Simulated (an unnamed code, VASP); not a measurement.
# AlGa3N4: VASP beside the unnamed code

File INCAR:

```
SYSTEM = AlGa3N4
  PREC = Accurate
  ENCUT = 520
  EDIFF = 1E-6
  ISMEAR = 0
  SIGMA = 0.05
  LREAL = .False.
  LASPH = .True.
  NELM = 80
  ALGO = Normal
  ISIF = 2
  LWAVE = .False.
  LCHARG = .False.
  GGA = PS
  NBANDS = 41
```

File KPOINTS:

```
regular mesh
0
Gamma
  6 6 6
  0 0 0
```

The input POSCAR:

```
AlGa3N4
1.0
    4.5716719665      0.0000000000      0.0000000000
    0.0000000000      4.4675774128      0.0000000000
    0.0000000000      0.0000000000      4.4675774128
Al Ga N
1 3 4
Direct
    0.0000000000      0.0000000000      0.0000000000
    0.4815783830      0.5000000336      0.0000000000
    0.5184216170      0.0000000000      0.4999997448
    0.0000000000      0.4999999664      0.5000002552
    0.7550464963      0.7493609283      0.2392682031
    0.7550463181      0.2506389141      0.7607318177
    0.2449536612      0.7607318861      0.7493609967
    0.2449535244      0.2392682715      0.2506389825
```

Input for the unnamed code:

```yaml
crystal:
  lattice:
    - [4.5716719665, 0.0, 0.0]
    - [0.0, 4.4675774128, 0.0]
    - [0.0, 0.0, 4.4675774128]
  atoms:
    - { symbol: Al, position: [0.0, 0.0, 0.0] }
    - { symbol: Ga, position: [0.481578383, 0.5000000336, 0.0] }
    - { symbol: Ga, position: [0.518421617, 0.0, 0.4999997448] }
    - { symbol: Ga, position: [0.0, 0.4999999664, 0.5000002552] }
    - { symbol: "N", position: [0.7550464963, 0.7493609283, 0.2392682031] }
    - { symbol: "N", position: [0.7550463181, 0.2506389141, 0.7607318177] }
    - { symbol: "N", position: [0.2449536612, 0.7607318861, 0.7493609967] }
    - { symbol: "N", position: [0.2449535244, 0.2392682715, 0.2506389825] }
basis:
  ecutwfc: 520.0
kpoints:
  mp_grid: { grid: [6, 6, 6] }
hamiltonian:
  xc: pbesol
  pseudopotentials: { kind: paw, paw: { folder: soft_1 } }
scf:
  occupations: { method: gaussian, width: 0.05 }
output:
  forces: true
  stress: true
  eigenvalues: true
```

Change from the starting cell: mode 4 frozen in at -0.082 Å, normal strain along x +0.0233.

Alike in both runs: task single point; functional PBEsol; k mesh 6 × 6 × 6; occupations gaussian, width 0.05 eV; no spin polarisation.

|  | VASP | unnamed code |
| --- | --- | --- |
| version | VASP 6.6.1 | unnamed code |
| potentials or method | VASP PAW PBE potentials, release 64 (Al, Ga_d, N) | scalar-relativistic, plane waves, PAW |
| plane-wave cutoff (eV) | 520 | 520 |
| valence electrons in the cell | 62 | 62 |

```tsv
	VASP	unnamed code	unnamed code less VASP
gap on the k mesh at the Fermi level (eV)	2.10	2.09	-0.014
least direct gap on the mesh (eV)	2.10	2.09	-0.014
pressure (GPa)	-4.4	-4.3	+0.13
traceless stress, the component that is largest in VASP (GPa)	-2.25	-2.24	+0.011
rms of the force components (eV/Å)	0.220	0.219	-0.0004
```

VASP's potentials were made for PBE, not for PBEsol, and the unnamed code warns of the same on its side. Atom by atom the forces differ by 0.004 eV/Å (rms over components). The unnamed code's warnings: structure snapped to symmetry.

Time and hardware:

|  | VASP | unnamed code |
| --- | --- | --- |
| wall time | not given | 22 s |
| run on | 1 core | 2 threads |
| processor | Intel Xeon 6975P-C (Granite Rapids) | Arm Neoverse N1 |
| launch command | `mpirun -np 1 vasp_std > vasp.out` | `dft run input.yaml --threads 2 --pin off --max-ram 4096MiB --backend cpu --events-out ev --progress --plain --runs-dir out` |

Each time is that of a single run on a shared host, so it is rough. A run may also have computed things that aren't shown. The unnamed code was a development build. These times show the scale of the cost.
